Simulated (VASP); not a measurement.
# Be16H (a cell with a defect) in VASP: notebook

Be16H (a cell with a defect) is run at these levels: PBEsol; tasks: single point.

Program: VASP 6.6.1. These are calculated values, not measurements. Logs are shortened: lines on timing, memory, paths and dates and some standing lists are left out, and cuts for length are marked.

### 1 The cell of the first run

The cell holds a defect, 17 atoms: a = 4.580 Å, b = 3.966 Å, c = 7.177 Å, α = 90.00°, β = 90.00°, γ = 90.00°.

### 2 Single point, PBEsol

Input file INCAR:

```
SYSTEM = Be16H
  PREC = Accurate
  ENCUT = 520
  EDIFF = 1E-6
  ISMEAR = -1
  SIGMA = 0.1
  LREAL = .FALSE.
  LASPH = .TRUE.
  NELM = 120
  ALGO = Normal
  ISIF = 2
  LWAVE = .FALSE.
  LCHARG = .TRUE.
  GGA = PS
  LELF = .TRUE.
  LVHAR = .TRUE.
  NBANDS = 30
  GGA_COMPAT = .FALSE.
```

Input file KPOINTS:

```
Automatic mesh
0
G
  2 3 2
  0 0 0
```

Input file POSCAR:

```
Be16H
1.0
   -2.2900000000     -3.9663960000      0.0000000000
    3.4350000000     -1.9831980000      0.0000000000
    0.0000000000      0.0000000000      7.1768600000
Be H
16 1
Direct
    0.7634146418      0.8174147102     -0.0342210939
    0.5158435338      0.6144924869      0.2216707585
    0.7124242258      0.7669145494      0.4731456375
    0.4351665083      0.5982041642      0.7139891262
    0.4799237472      0.2663538228     -0.0185317813
    0.2403924393      1.1255600250      0.2439785644
    0.4611657153      0.2764394434      0.4907995976
    0.2125357232      1.1108316757      0.7074542349
    0.2039416907      0.8139815056      0.0059636108
    0.0419874535      0.6034501509      0.2239976814
    0.2364567929      0.7443627528      0.4874415831
   -0.0491902025      0.6182982347      0.7351265038
   -0.0296755993      0.3038552773     -0.0263207029
    0.7700363299      1.1313197075      0.2376387445
    0.0125593489      0.3037440783      0.4826623342
    0.7462667924      1.1614122139      0.6997071143
   -0.2465221577      1.1207173970      0.4854769356
```

Potentials or basis: VASP PAW PBE potentials, release 64 (Be, H).

Command:

```bash
cat potpaw_PBE.64/Be/POTCAR potpaw_PBE.64/H/POTCAR > POTCAR
mpirun -np 1 vasp_std > vasp.out
```

OUTCAR:

```text
SYSTEM = Be16H
   PREC = Accurate
   ENCUT = 520
   EDIFF = 1E-6
   ISMEAR = -1
   LREAL = .FALSE.
   LASPH = .TRUE.
   NELM = 120
   ISIF = 2
   GGA = PS

 ion  position               nearest neighbor table
   1  0.763  0.817  0.966-  12 2.02   9 2.04  13 2.15   5 2.21  13 2.25   2 2.30  14 2.31  16 2.35

   2  0.516  0.614  0.222-   3 2.11  10 2.17   5 2.21  14 2.25   9 2.25   1 2.30   6 2.32  11 2.35
                            14 2.36   7 2.36
   3  0.712  0.767  0.473-  17 1.42   2 2.11  11 2.18  14 2.24   4 2.25  12 2.25  16 2.26   7 2.26
                            15 2.30   7 2.33
   4  0.435  0.598  0.714-  11 1.95   7 2.05   8 2.19  12 2.22  16 2.25   3 2.25   8 2.28   5 2.34
                            12 2.37
   5  0.480  0.266  0.981-   9 2.20   1 2.21   2 2.21   6 2.25  13 2.25  14 2.33   4 2.34  13 2.34

   6  0.240  0.126  0.244-  10 2.11   9 2.11   7 2.13  15 2.13  14 2.15   5 2.25  10 2.27  11 2.31
                             2 2.32
   7  0.461  0.276  0.491-  17 1.47   8 2.04  16 2.04   4 2.05  15 2.06  11 2.12   6 2.13   3 2.26
                             3 2.33  11 2.35   2 2.36  14 2.37
   8  0.213  0.111  0.707-  15 2.01   7 2.04  16 2.15  11 2.15   4 2.19   4 2.28  12 2.30  13 2.34
                            12 2.35
   9  0.204  0.814  0.006-  10 1.92   1 2.04   6 2.11   5 2.20  13 2.23   2 2.25  13 2.30
  10  0.042  0.603  0.224-   9 1.92   6 2.11  11 2.16   2 2.17  13 2.18  15 2.21  14 2.25   6 2.27

  11  0.236  0.744  0.487-   4 1.95  15 2.03   7 2.12   8 2.15  10 2.16   3 2.18  12 2.26   6 2.31
                             7 2.35   2 2.35
  12  0.951  0.618  0.735-   1 2.02  16 2.06  13 2.12  15 2.22   4 2.22   3 2.25  11 2.26   8 2.30
                             8 2.35  16 2.36   4 2.37
  13  0.970  0.304  0.974-  12 2.12   1 2.15  10 2.18  14 2.21   9 2.23   1 2.25   5 2.25  16 2.29
                             9 2.30   8 2.34   5 2.34
  14  0.770  0.131  0.238-   6 2.15  15 2.19  13 2.21   3 2.24   2 2.25  10 2.25   1 2.31   5 2.33
                             2 2.36   7 2.37
  15  0.013  0.304  0.483-  17 1.39   8 2.01  11 2.03  16 2.06   7 2.06   6 2.13  14 2.19  10 2.21
                            12 2.22   3 2.30
  16  0.746  0.161  0.700-  17 1.55   7 2.04  12 2.06  15 2.06   8 2.15   4 2.25   3 2.26  13 2.29
                             1 2.35  12 2.36
  17  0.753  0.121  0.485-  15 1.39   3 1.42   7 1.47  16 1.55

  LATTYP: Found a simple orthorhombic cell.
 ALAT       =     3.9663962620
 B/A-ratio  =     1.1547004875
 C/A-ratio  =     1.8094157835

  Lattice vectors:

 A1 = (  -3.4350000000,   1.9831980000,   0.0000000000)
 A2 = (  -2.2900000000,  -3.9663960000,   0.0000000000)
 A3 = (   0.0000000000,   0.0000000000,   7.1768600000)

Analysis of symmetry for initial positions (statically):
=====================================================================
 Subroutine PRICEL returns:
 Original cell was already a primitive cell.

 Routine SETGRP: Setting up the symmetry group for a
 simple orthorhombic supercell.

 Subroutine GETGRP returns: Found  1 space group operations
 (whereof  1 operations were pure point group operations)
 out of a pool of  8 trial point group operations.

The static configuration has the point symmetry C_1 .

Analysis of symmetry for dynamics (positions and initial velocities):
=====================================================================
 Subroutine PRICEL returns:
 Original cell was already a primitive cell.

 Routine SETGRP: Setting up the symmetry group for a
 simple orthorhombic supercell.

 Subroutine GETGRP returns: Found  1 space group operations
 (whereof  1 operations were pure point group operations)
 out of a pool of  8 trial point group operations.

The dynamic configuration has the point symmetry C_1 .

 Subroutine INISYM returns: Found  1 space group operations
 (whereof  1 operations are pure point group operations),
 and found     1 'primitive' translations

----------------------------------------------------------------------------------------

                                     Primitive cell

  volume of cell :     130.3755

  direct lattice vectors                    reciprocal lattice vectors
    -2.290000000 -3.966396000  0.000000000    -0.109170306 -0.189088533  0.000000000
     3.435000000 -1.983198000  0.000000000     0.218340611 -0.126059022  0.000000000
     0.000000000  0.000000000  7.176860000     0.000000000  0.000000000  0.139336702

  length of vectors
     4.579999697  3.966396262  7.176860000     0.218340626  0.252118027  0.139336702

  position of ions in fractional coordinates (direct lattice)
     0.763414642  0.817414710  0.965778906
[... 45 lines left out ...]
 Generating k-lattice:

  Cartesian coordinates                     Fractional coordinates (reciprocal lattice)
    -0.054585153 -0.094544266  0.000000000     0.500000000  0.000000000  0.000000000
     0.072780204 -0.042019674  0.000000000    -0.000000000  0.333333333  0.000000000
     0.000000000  0.000000000  0.069668351     0.000000000  0.000000000  0.500000000

  Length of vectors
     0.109170313  0.084039342  0.069668351

  Shift w.r.t. Gamma in fractional coordinates (k-lattice)
     0.000000000  0.000000000  0.000000000

 Subroutine IBZKPT returns following result:
 ===========================================

 Found      8 irreducible k-points:

 Following reciprocal coordinates:
            Coordinates               Weight
  0.000000  0.000000  0.000000      1.000000
  0.500000  0.000000  0.000000      1.000000
  0.000000  0.333333  0.000000      2.000000
  0.500000  0.333333  0.000000      2.000000
  0.000000  0.000000  0.500000      1.000000
  0.500000  0.000000  0.500000      1.000000
  0.000000  0.333333  0.500000      2.000000
  0.500000  0.333333  0.500000      2.000000
   k-points           NKPTS =      8   k-points in BZ     NKDIM =      8   number of bands    NBANDS=     30
   number of dos      NEDOS =    301   number of ions     NIONS =     17
   total plane-waves  NPLWV =  58320
   dimension x,y,z NGX =    36 NGY =   30 NGZ =   54
   dimension x,y,z NGXF=    72 NGYF=   60 NGZF=  108
   ions per type =              16   1
   NGX,Y,Z   is equivalent  to a cutoff of  13.07, 12.57, 12.51 a.u.
   NGXF,Y,Z  is equivalent  to a cutoff of  26.13, 25.15, 25.02 a.u.
 SYSTEM =  Be16H
   PREC   = accura    normal or accurate (medium, high low for compatibility)
   ISTART =      0    job   : 0-new  1-cont  2-samecut
   ICHARG =      2    charge: 1-file 2-atom 10-const
   ISPIN  =      1    spin polarized calculation?
   LNONCOLLINEAR =      F non collinear calculations
   LSORBIT =      F    spin-orbit coupling
   LASPH  =      T    aspherical Exc in radial PAW
   ENCUT  =  520.0 eV  38.22 Ry    6.18 a.u.   8.52  7.37 13.34*2*pi/ulx,y,z
   NELM   =    120;   NELMIN=  2; NELMDL= -5     # of ELM steps
   EDIFF  = 0.1E-05   stopping-criterion for ELM
   LREAL  =      F    real-space projection
   EDIFFG = 0.1E-04   stopping-criterion for IOM
   NSW    =      0    number of steps for IOM
   IBRION =     -1    ionic relax: 0-MD 1-quasi-New 2-CG
   NFREE  =      0    steps in history (QN), initial steepest desc. (CG)
   ISIF   =      2    stress and relaxation
   ISYM   =      2    0-nonsym 1-usesym 2-fastsym
   POTIM  = 0.5000    time-step for ionic-motion
   TEBEG  =    0.0;   TEEND  =   0.0 temperature during run
   PSTRESS=    0.0 pullay stress
   NELECT =      33.0000    total number of electrons
   NUPDOWN=      -1.0000    fix difference up-down
   EMIN   =  10.00;   EMAX   =-10.00  energy-range for DOS
   EFERMI =   0.00;   METHOD = LEGACY
   ISMEAR =    -1;   SIGMA  =   0.10  broadening in eV -4-tet -1-fermi 0-gaus
   EFERMI_NEDOS =   21; number of points for ismear=-14 and -15
   IALGO  =     38    algorithm
   IMIX   =      4    mixing-type and parameters
     AMIX     =   0.40;   BMIX     =  1.00
     AMIX_MAG =   1.60;   BMIX_MAG =  1.00
  volume/ion in A,a.u.               =       7.67        51.75
  Fermi-wavevector in a.u.,A,eV,Ry     =   1.035573  1.956950 14.591049  1.072412
  Thomas-Fermi vector in A             =   2.169923
   LORBIT       =      0    0 simple, 1 ext, 2 COOP (PROOUT), +10 PAW based schemes
   GGA     = PS    functional components
   LHFCALC =     F    Hartree Fock is set to
   AEXX    =    0.0000 exact exchange contribution
   IVDW    =     0    specifies the selected vdW correction
   LEPSILON=     F    determine dielectric tensor
   LRPA    =     F    only Hartree local field effects (RPA)
 non-spin polarized calculation
  energy-cutoff  :      520.00
  volume of cell :      130.38
 maximum number of plane-waves:      3536
 NGX is ok and might be reduce to    36

 number of electron      33.0000000 magnetization

 Free energy of the ion-electron system (eV)
  ---------------------------------------------------
  ext. energy  EPLUGINS =         0.00000000
  ---------------------------------------------------
  free energy    TOTEN  =       -63.27412697 eV

  energy without entropy =      -63.16048266  energy(sigma->0) =      -63.21730482

 E-fermi :   7.3524     XC(G=0): -10.5644

 val. band max:        7.3365304613   @ k =   0.5000   0.0000   0.5000
 cond. band min:       7.3697583670   @ k =   0.5000   0.0000   0.0000
 fundamental gap:      0.0332279057
 Fermi energy:         7.3523666109

 k-point     1 :       0.0000    0.0000    0.0000
  band No.  band energies     occupation
      1      -5.4413      2.00000
      2      -2.9786      2.00000
      3      -2.2009      2.00000
      4      -0.7985      2.00000
      5       0.8284      2.00000
      6       1.4756      2.00000
[... 237 lines left out ...]
     27      11.6376      0.00000
     28      12.1839      0.00000
 [bands above 28 left out]

------------------------ aborting loop because EDIFF is reached ----------------------------------------

  FORCE on cell =-STRESS in cart. coord.  units (eV):
  Direction    XX          YY          ZZ          XY          YZ          ZX
  --------------------------------------------------------------------------------------
  -------------------------------------------------------------------------------------
  Total        1.1435084      3.5035963      7.6184980     -2.8860482     -0.7556715     -1.4891440
  in kB       14.0525100     43.0554981     93.6232937    -35.4664846     -9.2864045    -18.3000074
  external PRESSURE =      50.2437673 kB  Pullay stress =       0.0000000 kB

 VOLUME and BASIS-vectors are now :
 -----------------------------------------------------------------------------
  energy-cutoff  :      520.00
  volume of cell :      130.38
      direct lattice vectors                 reciprocal lattice vectors
    -2.290000000 -3.966396000  0.000000000    -0.109170306 -0.189088533  0.000000000
     3.435000000 -1.983198000  0.000000000     0.218340611 -0.126059022  0.000000000
     0.000000000  0.000000000  7.176860000     0.000000000  0.000000000  0.139336702

 POSITION                                       TOTAL-FORCE (eV/Angst)
 -----------------------------------------------------------------------------------
      1.05960     -4.64910      6.93126         0.509985      1.339443      0.649489
      0.92950     -3.26470      1.59090         0.284678      0.279024      0.120287
      1.00290     -4.34670      3.39570        -1.106445     -0.049141      0.279269
      1.05830     -2.91240      5.12420        -0.501231     -1.235657      1.472584
     -0.18410     -2.43180      7.04386         0.264075     -0.314340     -0.228728
     -0.11920     -1.20250      1.75100        -0.582556     -0.255436     -0.313378
[... 9 lines left out ...]
     -1.15450     -3.28010      5.02170        -0.563059      1.262569      1.771166
     -1.31080     -3.22800      3.48420         0.521293      0.387158     -0.117941
 -----------------------------------------------------------------------------------
    total drift:                                0.000183      0.000001      0.000049

  FREE ENERGIE OF THE ION-ELECTRON SYSTEM (eV)
  ---------------------------------------------------
  free  energy   TOTEN  =       -63.2741269749 eV

  energy  without entropy=      -63.1604826582  energy(sigma->0) =      -63.21730482
```

Run time: 33 s. Hardware: 1 thread of Intel Xeon 8481C, shared host; peak memory 0.23 GiB.

Results:

* Free energy: -63.2741 eV
* Pressure: 5.0 GPa
* Largest force: 2.471 eV/Å
* Band gap on the k mesh: zero (an odd number of electrons rules out a gap without spin polarisation)

Forces in eV/Å, atoms in the order of the input:
```
Be   0.510  1.339  0.649
Be   0.285  0.279  0.120
Be  -1.106 -0.049  0.279
Be  -0.501 -1.236  1.473
Be   0.264 -0.314 -0.229
Be  -0.583 -0.255 -0.313
Be   0.137 -0.183 -1.269
Be  -0.440 -0.244  1.754
Be  -0.829 -1.103 -2.050
Be   0.920  1.562  1.317
Be   1.701 -0.572 -0.967
Be  -0.176 -0.911 -0.922
Be  -0.271 -0.279  0.150
Be   0.031  0.736 -1.033
Be   0.101 -0.420 -0.612
Be  -0.563  1.263  1.771
H    0.521  0.387 -0.118
```

Caveat: the k points lie up to 0.69 Å⁻¹ apart, too coarse for converged energies and pressures of a metal; the atoms stand as in a frame of molecular dynamics; the PAW data sets were made with another functional, which shifts forces and pressure a little.

### 3 Single point, PBEsol

Input file INCAR:

```
SYSTEM = Be16H
PREC = Accurate
ENCUT = 520
EDIFF = 1E-6
ISMEAR = -1
SIGMA = 0.1
LREAL = .False.
LASPH = .True.
NELM = 120
ALGO = Normal
ISIF = 2
LWAVE = .False.
LCHARG = .True.
GGA = PS
LELF = .True.
LVHAR = .True.
NBANDS = 30
GGA_COMPAT = .False.
```

Input file KPOINTS:

```
Automatic mesh
0
Gamma
  2 3 2
  0 0 0
```

Input file POSCAR:

```
Be16H
1.0
   -2.2900000000     -3.9663960000      0.0000000000
    3.4350000000     -1.9831980000      0.0000000000
    0.0000000000      0.0000000000      7.1768600000
Be H
16 1
Direct
    0.6827803468      0.7991752530     -0.0090568856
    0.4096307660      0.5918935820      0.2442015032
    0.6874407510      0.8779444891      0.4719891429
    0.4059901662      0.7149978110      0.7264179599
    0.3992578286      0.3384862962     -0.0063816209
    0.1577099158      1.0780365959      0.2265754104
    0.4283867025      0.3246013242      0.5038833139
    0.1800820264      1.1216849608      0.7155914982
    0.1597326913      0.8189484318     -0.0438631937
   -0.1053627652      0.5814903254      0.2154563416
    0.1552678680      0.7667142410      0.4794157891
   -0.0743020825      0.5891552346      0.7133203100
   -0.1003100093      0.3105939093     -0.0174170877
    0.6314942742      1.1666730387      0.2386419688
   -0.0232562904      0.3352381645      0.4448324197
    0.7075688819      1.0996892983      0.7495617861
   -0.2774655474      1.2434654721      0.5117279702
```

Potentials or basis: VASP PAW PBE potentials, release 64 (Be, H).

Command:

```bash
cat potpaw_PBE.64/Be/POTCAR potpaw_PBE.64/H/POTCAR > POTCAR
mpirun -np 1 vasp_std > vasp.out
```

It took 39 s on 1 thread of Intel Xeon (Emerald Rapids), shared host; peak memory 0.23 GiB.

The run converged. Its results:

* Free energy: -62.5354 eV
* Pressure: 6.5 GPa
* Largest force: 2.491 eV/Å
* Band gap on the k mesh: zero (an odd number of electrons rules out a gap without spin polarisation)

Forces on the atoms (eV/Å):
```
Be   0.811  0.655 -0.094
Be   1.714 -0.223  0.166
Be  -1.835  1.027  0.404
Be  -2.486 -0.152  0.053
Be  -0.976  0.147 -0.957
Be   0.450 -0.217 -0.389
Be   0.376  0.187 -0.168
Be   1.440  0.232  0.339
Be  -0.072  0.263  1.137
Be   1.243 -1.731  0.127
Be   1.328 -1.615 -0.341
Be   0.941 -0.093  0.350
Be  -0.961 -0.038 -0.849
Be  -1.637 -0.096 -0.971
Be  -1.133  0.230  0.301
Be   0.813  0.122  0.150
H   -0.018  1.301  0.745
```

Stress tensor (GPa, compression positive):
```
 8.23 -6.17 -0.20
-6.17 -3.69 -0.18
-0.20 -0.18 14.84
```

Levels at points of the mesh, in eV from the Fermi level:
```csv
k point,band 12,band 13,band 14,band 15,band 16,band 17,band 18,band 19,band 20,band 21
"(0.00, 0.00, 0.00)",-4.17,-4.03,-3.87,-1.23,-0.21,0.01,0.36,0.54,1.23,1.34
"(0.50, 0.00, 0.00)",-3.03,-2.84,-2.58,-2.29,-1.88,-0.59,-0.03,0.24,0.68,0.75
"(0.00, 0.00, 0.50)",-3.94,-2.79,-2.19,-2.05,-1.73,0.39,0.75,1.11,1.56,1.70
"(0.50, 0.00, 0.50)",-3.10,-2.94,-2.81,-2.57,-1.95,-0.46,-0.01,0.33,0.74,2.17
```

Caveat: the k points lie up to 0.69 Å⁻¹ apart, too coarse for converged energies and pressures of a metal; the atoms stand as in a frame of molecular dynamics; the PAW data sets were made with another functional, which shifts forces and pressure a little.

The gap in the log of VASP goes by the Fermi energy; the results here count the filled bands.